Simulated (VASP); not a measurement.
# Al2O3 (P1) in VASP: a series of runs

Runs on Al2O3. Level: PBE. Tasks: single point.

Everything below comes from runs of VASP 6.6.1. Logs are shortened: lines on timing, memory, paths and dates and some standing lists are left out, and cuts for length are marked.

## 1. The cell of the first run

The typed cell holds 20 atoms: a = 9.521 Å, b = 9.521 Å, c = 9.521 Å, α = 30.37°, β = 30.37°, γ = 30.37°.

## 2. Single point, PBE

Contents of INCAR:

```
ALGO = Normal
EDIFF = 1E-6
ENCUT = 520
GGA = PE
ISIF = 2
ISMEAR = -1
LASPH = T
LCHARG = F
LREAL = Auto
LWAVE = F
NBANDS = 64
NELM = 60
PREC = Accurate
SIGMA = 0.3
```

Contents of KPOINTS:

```
k-points
0
Gamma
  3 3 3
```

Contents of POSCAR:

```
Al2O3
1.0
   -2.4936060000     -1.4396840000      9.0752960000
    2.4936060000     -1.4396840000      9.0752960000
    0.0000000000      2.8793680000      9.0752960000
Al O
8 12
Direct
    0.1643928123      0.1789099413      0.1808895152
    0.0623043504      0.1132747122      0.0588595717
    0.2822090955      0.3290488929      0.3225076981
    0.4040001756      0.5115552585      0.3443153183
    0.7028963332      0.6819627936      0.6622145995
    0.5044976772      0.6100476318      0.6125278355
    0.8044002687      0.8491146301      0.8304040830
    0.9082215587      0.9456773556      0.9161484758
    0.2406028739      0.9817785047      0.6274095262
    0.5545877235      0.3716398160      0.9267919102
    0.9587868539      0.6516814010      0.2521266400
    0.1475798920      0.5212556050      0.9585824958
    0.8541279731      0.1623587040      0.5798910057
    0.5172145056      0.8395990363      0.2723454409
    0.8138874106      0.4646742630      0.0910355274
    0.2041340947      0.8434893096      0.3244971304
    0.4481868006      0.1379934501      0.7756265708
    0.6911650577      0.0717809208      0.3273986229
    0.3628696213      0.7172961024      0.0491417942
    0.0511002716      0.3861973158      0.6957673836
```

Potentials or basis: VASP PAW PBE potentials, release 64 (Al, O).

Run with:

```sh
$ cat potpaw_PBE.64/Al/POTCAR potpaw_PBE.64/O/POTCAR > POTCAR
$ mpirun -np 1 vasp_std > vasp.out
```

OUTCAR:

```text
EDIFF = 1E-6
   ENCUT = 520
   GGA = PE
   ISIF = 2
   ISMEAR = -1
   LASPH = T
   LREAL = Auto
   NELM = 60
   PREC = Accurate

 ion  position               nearest neighbor table
   1  0.164  0.179  0.181-  12 1.71  16 1.87  13 1.89  14 1.99  15 2.12  17 2.26   2 2.63   7 2.85
                             7 2.89   7 2.98   6 3.31   6 3.32
   2  0.062  0.113  0.059-  20 1.84  16 1.87  15 1.94  19 1.98  17 2.03  18 2.06   1 2.63   4 2.65
                             4 2.90   4 3.13   5 3.21   5 3.35
   3  0.282  0.329  0.323-  11 1.75   9 1.80  10 1.84  18 2.20  20 2.35  19 2.42   5 2.86   4 2.99
                             5 3.14   8 3.17   5 3.19   8 3.26   8 3.29   6 3.35
   4  0.404  0.512  0.344-  16 1.69  19 1.72  15 1.96  20 2.13  17 2.21  18 2.38   2 2.65   2 2.90
                             3 2.99   2 3.13   7 3.26   5 3.29   5 3.36
   5  0.703  0.682  0.662-  20 1.79  18 1.85  19 1.96  10 2.30  11 2.36   9 2.61   3 2.86   6 2.93
                             3 3.14   3 3.19   2 3.21   4 3.29   2 3.35   4 3.36
   6  0.504  0.610  0.613-  14 1.69  10 1.79   9 1.94  12 1.99  13 2.32  11 2.37   8 2.67   5 2.93
                             8 2.97   8 3.10   1 3.31   1 3.32   3 3.35
   7  0.804  0.849  0.830-  13 1.74  15 1.93  17 1.95  12 2.15  14 2.26  16 2.48   8 2.60   1 2.85
                             1 2.89   1 2.98   4 3.26
   8  0.908  0.946  0.916-   9 1.71  11 1.78  10 2.09  13 2.09  12 2.14  14 2.27   7 2.60   6 2.67
                             6 2.97   6 3.10   3 3.17   3 3.26   3 3.29
   9  0.241  0.982  0.627-   8 1.71   3 1.80   6 1.94   5 2.61
  10  0.555  0.372  0.927-   6 1.79   3 1.84   8 2.09   5 2.30
  11  0.959  0.652  0.252-   3 1.75   8 1.78   5 2.36   6 2.37
  12  0.148  0.521  0.959-   1 1.71   6 1.99   8 2.14   7 2.15
  13  0.854  0.162  0.580-   7 1.74   1 1.89   8 2.09   6 2.32
  14  0.517  0.840  0.272-   6 1.69   1 1.99   7 2.26   8 2.27
  15  0.814  0.465  0.091-   7 1.93   2 1.94   4 1.96   1 2.12
  16  0.204  0.843  0.324-   4 1.69   1 1.87   2 1.87   7 2.48
  17  0.448  0.138  0.776-   7 1.95   2 2.03   4 2.21   1 2.26
  18  0.691  0.072  0.327-   5 1.85   2 2.06   3 2.20   4 2.38
  19  0.363  0.717  0.049-   4 1.72   5 1.96   2 1.98   3 2.42
  20  0.051  0.386  0.696-   5 1.79   2 1.84   4 2.13   3 2.35

  LATTYP: Found a trigonal (rhomboedric) cell.
 ALAT       =     9.5211216981
 COS(alpha) =     0.8628141143

  Lattice vectors:

 A1 = (  -2.4936060000,  -1.4396840000,   9.0752960000)
 A2 = (   2.4936060000,  -1.4396840000,   9.0752960000)
 A3 = (   0.0000000000,   2.8793680000,   9.0752960000)

Analysis of symmetry for initial positions (statically):
=====================================================================
 Subroutine PRICEL returns:
 Original cell was already a primitive cell.

 Routine SETGRP: Setting up the symmetry group for a
 trigonal (rhombohedral) supercell.

 Subroutine GETGRP returns: Found  1 space group operations
 (whereof  1 operations were pure point group operations)
 out of a pool of 12 trial point group operations.

The static configuration has the point symmetry C_1 .

Analysis of symmetry for dynamics (positions and initial velocities):
=====================================================================
 Subroutine PRICEL returns:
 Original cell was already a primitive cell.

 Routine SETGRP: Setting up the symmetry group for a
 trigonal (rhombohedral) supercell.

 Subroutine GETGRP returns: Found  1 space group operations
 (whereof  1 operations were pure point group operations)
 out of a pool of 12 trial point group operations.

The dynamic configuration has the point symmetry C_1 .

 Subroutine INISYM returns: Found  1 space group operations
 (whereof  1 operations are pure point group operations),
 and found     1 'primitive' translations

----------------------------------------------------------------------------------------

                                     Primitive cell

  volume of cell :     195.4821

  direct lattice vectors                    reciprocal lattice vectors
    -2.493606000 -1.439684000  9.075296000    -0.200512832 -0.115766145  0.036729748
     2.493606000 -1.439684000  9.075296000     0.200512832 -0.115766145  0.036729748
     0.000000000  2.879368000  9.075296000     0.000000000  0.231532290  0.036729748

  length of vectors
     9.521121698  9.521121698  9.521121655     0.234427538  0.234427538  0.234427549

  position of ions in fractional coordinates (direct lattice)
     0.164392812  0.178909941  0.180889515
     0.062304350  0.113274712  0.058859572
[... 54 lines left out ...]
     0.066837611 -0.038588715  0.012243249     0.000000000  0.333333333  0.000000000
     0.000000000  0.077177430  0.012243249     0.000000000  0.000000000  0.333333333

  Length of vectors
     0.078142513  0.078142513  0.078142516

  Shift w.r.t. Gamma in fractional coordinates (k-lattice)
     0.000000000  0.000000000  0.000000000

 Subroutine IBZKPT returns following result:
 ===========================================

 Found     14 irreducible k-points:

 Following reciprocal coordinates:
            Coordinates               Weight
  0.000000  0.000000  0.000000      1.000000
  0.333333  0.000000 -0.000000      2.000000
  0.000000  0.333333 -0.000000      2.000000
 -0.000000 -0.000000  0.333333      2.000000
  0.333333  0.333333 -0.000000      2.000000
 -0.333333  0.000000 -0.333333      2.000000
 -0.000000  0.333333  0.333333      2.000000
 -0.333333  0.333333  0.000000      2.000000
  0.333333 -0.000000 -0.333333      2.000000
  0.000000 -0.333333  0.333333      2.000000
  0.333333  0.333333  0.333333      2.000000
 -0.333333  0.333333  0.333333      2.000000
  0.333333 -0.333333  0.333333      2.000000
  0.333333  0.333333 -0.333333      2.000000
   k-points           NKPTS =     14   k-points in BZ     NKDIM =     14   number of bands    NBANDS=     64
   number of dos      NEDOS =    301   number of ions     NIONS =     20
   total plane-waves  NPLWV = 373248
   dimension x,y,z NGX =    72 NGY =   72 NGZ =   72
   dimension x,y,z NGXF=   144 NGYF=  144 NGZF=  144
   ions per type =               8  12
   NGX,Y,Z   is equivalent  to a cutoff of  12.57, 12.57, 12.57 a.u.
   NGXF,Y,Z  is equivalent  to a cutoff of  25.14, 25.14, 25.14 a.u.
 SYSTEM =  unknown system
   PREC   = accura    normal or accurate (medium, high low for compatibility)
   ISTART =      0    job   : 0-new  1-cont  2-samecut
   ICHARG =      2    charge: 1-file 2-atom 10-const
   ISPIN  =      1    spin polarized calculation?
   LNONCOLLINEAR =      F non collinear calculations
   LSORBIT =      F    spin-orbit coupling
   LASPH  =      T    aspherical Exc in radial PAW
   ENCUT  =  520.0 eV  38.22 Ry    6.18 a.u.  17.70 17.70 17.70*2*pi/ulx,y,z
   NELM   =     60;   NELMIN=  2; NELMDL= -5     # of ELM steps
   EDIFF  = 0.1E-05   stopping-criterion for ELM
   LREAL  =      T    real-space projection
   EDIFFG = 0.1E-04   stopping-criterion for IOM
   NSW    =      0    number of steps for IOM
   IBRION =     -1    ionic relax: 0-MD 1-quasi-New 2-CG
   NFREE  =      0    steps in history (QN), initial steepest desc. (CG)
   ISIF   =      2    stress and relaxation
   ISYM   =      2    0-nonsym 1-usesym 2-fastsym
   POTIM  = 0.5000    time-step for ionic-motion
   TEBEG  =    0.0;   TEEND  =   0.0 temperature during run
   PSTRESS=    0.0 pullay stress
   NELECT =      96.0000    total number of electrons
   NUPDOWN=      -1.0000    fix difference up-down
   EMIN   =  10.00;   EMAX   =-10.00  energy-range for DOS
   EFERMI =   0.00;   METHOD = LEGACY
   ISMEAR =    -1;   SIGMA  =   0.30  broadening in eV -4-tet -1-fermi 0-gaus
   EFERMI_NEDOS =   21; number of points for ismear=-14 and -15
   IALGO  =     38    algorithm
   IMIX   =      4    mixing-type and parameters
     AMIX     =   0.40;   BMIX     =  1.00
     AMIX_MAG =   1.60;   BMIX_MAG =  1.00
  volume/ion in A,a.u.               =       9.77        65.96
  Fermi-wavevector in a.u.,A,eV,Ry     =   1.291605  2.440779 22.697813  1.668242
  Thomas-Fermi vector in A             =   2.423364
   LORBIT       =      0    0 simple, 1 ext, 2 COOP (PROOUT), +10 PAW based schemes
   GGA     = PE    functional components
   LHFCALC =     F    Hartree Fock is set to
   AEXX    =    0.0000 exact exchange contribution
   IVDW    =     0    specifies the selected vdW correction
   LEPSILON=     F    determine dielectric tensor
   LRPA    =     F    only Hartree local field effects (RPA)
 non-spin polarized calculation
  energy-cutoff  :      520.00
  volume of cell :      195.48
 maximum number of plane-waves:      5287
   NGX = 35   NGY = 35   NGZ = 35

 number of electron      96.0000000 magnetization

 Free energy of the ion-electron system (eV)
  ---------------------------------------------------
  ext. energy  EPLUGINS =         0.00000000
  ---------------------------------------------------
  free energy    TOTEN  =      -142.18892947 eV

  energy without entropy =     -142.17724413  energy(sigma->0) =     -142.18308680

 E-fermi :   7.5545     XC(G=0): -10.9772

 val. band max:        5.6220053218   @ k =   0.3333   0.3333   0.3333
 cond. band min:       8.6591509696   @ k =   0.0000   0.0000   0.0000
 fundamental gap:      3.0371456478
 Fermi energy:         7.5544935608

 k-point     1 :       0.0000    0.0000    0.0000
  band No.  band energies     occupation
      1     -13.9713      2.00000
      2     -13.2434      2.00000
      3     -12.8583      2.00000
      4     -12.4189      2.00000
      5     -12.1674      2.00000
      6     -11.9814      2.00000
[... 871 lines left out ...]
     59      14.3225      0.00000
     60      14.7064      0.00000
 [bands above 60 left out]

------------------------ aborting loop because EDIFF is reached ----------------------------------------

  FORCE on cell =-STRESS in cart. coord.  units (eV):
  Direction    XX          YY          ZZ          XY          YZ          ZX
  --------------------------------------------------------------------------------------
  -------------------------------------------------------------------------------------
  Total       -7.2923012    -11.8739965      0.0547672      2.3773726      1.2185151      2.0298886
  in kB      -59.7679165    -97.3196270      0.4488737     19.4850165      9.9869859     16.6370268
  external PRESSURE =     -52.2128899 kB  Pullay stress =       0.0000000 kB

 VOLUME and BASIS-vectors are now :
 -----------------------------------------------------------------------------
  energy-cutoff  :      520.00
  volume of cell :      195.48
      direct lattice vectors                 reciprocal lattice vectors
    -2.493606000 -1.439684000  9.075296000    -0.200512832 -0.115766145  0.036729748
     2.493606000 -1.439684000  9.075296000     0.200512832 -0.115766145  0.036729748
     0.000000000  2.879368000  9.075296000     0.000000000  0.231532290  0.036729748

 POSITION                                       TOTAL-FORCE (eV/Angst)
 -----------------------------------------------------------------------------------
      0.03620      0.02660      4.75720        -0.965294      1.309968     -0.908641
      0.12710     -0.08330      2.12760        -0.523816     -1.218404     -0.993817
      0.11680      0.04860      8.47420        -1.264420     -0.988108      1.547017
      0.26820     -0.32670     11.43370        -4.093037      2.748147      1.024560
     -0.05220     -0.08700     18.57780         1.618529      0.496108      0.496180
      0.26320      0.15910     15.67370        -0.837715      0.961497     -0.502064
[... 12 lines left out ...]
      0.88380     -1.41360     10.24880        -0.264521     -1.620625     -2.502661
      0.83560      1.37380     10.28290         0.375470     -1.950056     -1.299899
 -----------------------------------------------------------------------------------
    total drift:                               -0.003827     -0.001328      0.000728

  FREE ENERGIE OF THE ION-ELECTRON SYSTEM (eV)
  ---------------------------------------------------
  free  energy   TOTEN  =      -142.1889294672 eV

  energy  without entropy=     -142.1772441340  energy(sigma->0) =     -142.18308680
```

Run time: 33 min. Hardware: 1 thread of Intel Xeon 8259CL, shared host; peak memory 0.73 GiB.

What came out:

- Free energy: -142.1889 eV
- Pressure: -5.2 GPa
- Largest force: 5.035 eV/Å
- Band gap on the k mesh: 3.04 eV

Forces on the atoms (eV/Å):
```
Al  -0.965  1.310 -0.909
Al  -0.524 -1.218 -0.994
Al  -1.264 -0.988  1.547
Al  -4.093  2.748  1.025
Al   1.619  0.496  0.496
Al  -0.838  0.961 -0.502
Al  -0.376  2.021 -3.275
Al   1.716  2.187 -0.406
O   -1.280 -1.414  1.086
O   -2.717 -1.112  0.943
O    1.405  3.357  1.166
O    2.208 -4.025  0.160
O    0.066  0.593  2.503
O    1.096 -4.538 -1.584
O   -0.675  0.282 -0.146
O    3.472  2.765  1.120
O    0.355 -0.550  0.604
O    0.684  0.695  0.969
O   -0.265 -1.621 -2.503
O    0.375 -1.950 -1.300
```

Levels at points of the mesh, in eV from the valence-band top:
```
           k point  band 45  band 46  band 47  band 48  band 49  band 50  band 51  band 52
(0.00, 0.00, 0.00)    -0.87    -0.78    -0.21     0.00     3.04     5.34     5.65     6.59
```

Caveat: the k points lie up to 0.49 Å⁻¹ apart; so wide a smearing shifts energies and pressures; forces of over 1 eV/Å act on the atoms, so gaps and moduli don't describe the material at rest. A k mesh can miss the band edges.

## 3. Single point, PBE

Contents of INCAR:

```
SYSTEM = Al2O3
PREC = Accurate
ENCUT = 520
EDIFF = 1E-6
ISMEAR = -1
SIGMA = 0.3
LREAL = Auto
LASPH = .True.
NELM = 60
ALGO = Normal
ISIF = 2
LWAVE = .False.
LCHARG = .True.
GGA = PE
LELF = .True.
LVHAR = .True.
NBANDS = 64
```

Contents of KPOINTS:

```
regular mesh
0
Gamma
  3 3 3
  0 0 0
```

Contents of POSCAR:

```
Al2O3
1.0
   -2.4936060000     -1.4396840000      9.0752960000
    2.4936060000     -1.4396840000      9.0752960000
    0.0000000000      2.8793680000      9.0752960000
Al O
8 12
Direct
    0.0971405710      0.2147613980      0.2204443038
    0.0546574984      0.1376297081      0.0261629686
    0.2521567204      0.2936628765      0.4144686405
    0.3758384909      0.4308592119      0.4259232497
    0.6191607546      0.6341190118      0.7217301947
    0.5232257757      0.6287356277      0.5057916880
    0.8102940967      0.7762470179      0.8376552973
    0.9111610622      0.9316534736      0.9533587239
    0.2648189681      0.9410685440      0.6418759106
    0.6041148338      0.2485654808      1.0411973065
    0.9118477124      0.5704144628      0.3766413801
    0.1415618549      0.6003753162      0.8260337248
    0.8366733283      0.2401877568      0.5470088139
    0.5088074387      0.9785287980      0.1658329823
    0.7351551089      0.4156178604      0.2125985395
   -0.0035056290      0.8782294968      0.4861573640
    0.3935993117      0.1379053488      0.8420593532
    0.5354362478      0.0522003236      0.5068511457
    0.3212547939      0.6887146091      0.1187541120
   -0.0695991056      0.4461198974      0.7469246583
```

Potentials or basis: VASP PAW PBE potentials, release 64 (Al, O).

Run with:

```sh
$ cat potpaw_PBE.64/Al/POTCAR potpaw_PBE.64/O/POTCAR > POTCAR
$ mpirun -np 1 vasp_std > vasp.out
```

Wall time 34 min (1 thread of Intel Xeon 8259CL, shared host); peak memory 0.73 GiB.

The run converged. Its results:

```
Free energy            : -139.3855 eV
Pressure               : -1.7 GPa
Largest force          : 8.933 eV/Å
Band gap on the k mesh : 2.83 eV
```

Forces on the atoms (eV/Å):
```
Al  -2.227 -2.356 -2.286
Al  -2.641  3.095  1.684
Al  -0.797 -2.233 -0.393
Al  -0.951  1.361  3.451
Al   1.177  0.406  2.317
Al  -0.461  2.500 -0.091
Al   3.210  5.291  1.841
Al   2.362  2.361 -2.060
O   -2.472  2.013 -0.057
O    1.567 -2.184  0.385
O    2.012 -1.226  0.336
O   -0.277  1.329  2.888
O    1.490  1.348  0.981
O   -0.924  0.325 -2.516
O    0.929 -3.181  0.062
O   -3.305 -7.619 -3.289
O    0.912  1.509 -1.522
O    0.685 -0.733  1.160
O    1.993 -0.861 -2.426
O   -2.282 -1.144 -0.464
```

Stress tensor (GPa, compression positive):
```
-12.24  -1.09  -0.24
 -1.09   5.09   5.39
 -0.24   5.39   2.00
```

Levels at points of the mesh, in eV from the valence-band top:
| k point | band 45 | band 46 | band 47 | band 48 | band 49 | band 50 | band 51 | band 52 |
| --- | --- | --- | --- | --- | --- | --- | --- | --- |
| (0.00, 0.00, 0.00) | -0.60 | -0.32 | -0.17 | 0.00 | 2.83 | 5.16 | 5.34 | 6.22 |

Caveat: the k points lie up to 0.49 Å⁻¹ apart; so wide a smearing shifts energies and pressures; forces of over 1 eV/Å act on the atoms, so gaps and moduli don't describe the material at rest.

[end of part 1 of 2]
